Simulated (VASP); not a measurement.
## Na3HSe: single point with r2SCAN

Na3HSe:

```
CELL_PARAMETERS angstrom
4.54296 0.00000 0.00000
0.00000 4.54296 0.00000
0.00000 0.00000 4.54296
ATOMIC_POSITIONS crystal
Na 0.00000 0.50000 0.50000
Na 0.50000 0.00000 0.50000
Na 0.50000 0.50000 0.00000
H 0.50000 0.50000 0.50000
Se 0.00000 0.00000 0.00000
```

* Program: VASP 6.6.1
* Task: single point
* Functional: r2SCAN
* Potentials or basis: VASP PAW PBE potentials, release 64 (Na_pv, H, Se)
* Cutoff: 550 eV
* k mesh: 6 × 6 × 6
* Occupations: gaussian, width 0.05 eV
* Spin: no spin polarisation
* Dipole correction: no
* Further INCAR settings: ALGO = Normal; EDIFF = 1e-06; NBANDS = 22

```yaml
Pressure: -1.0 GPa
Band_gap_on_the_k_mesh: 3.50 eV (least direct gap 3.63 eV)
```

Levels at points of the mesh, in eV from the valence-band top:
| k point | band 12 | band 13 | band 14 | band 15 | band 16 | band 17 |
| --- | --- | --- | --- | --- | --- | --- |
| (0.00, 0.00, 0.00) | -0.29 | -0.29 | -0.29 | 4.98 | 5.68 | 5.68 |
| (0.50, 0.00, 0.00) | -0.54 | -0.13 | -0.13 | 3.50 | 6.36 | 6.40 |
| (0.50, 0.50, 0.00) | -1.57 | -1.57 | 0.00 | 5.67 | 6.69 | 6.81 |
| (0.50, 0.50, 0.50) | -1.18 | -1.18 | -1.18 | 4.17 | 4.17 | 4.17 |

It took 87 s on 1 thread of Intel Xeon 8481C (shared host), peak memory 0.23 GiB.

Caveat: the PAW data sets were made with another functional, which shifts forces and pressure a little. A k mesh can miss the band edges.
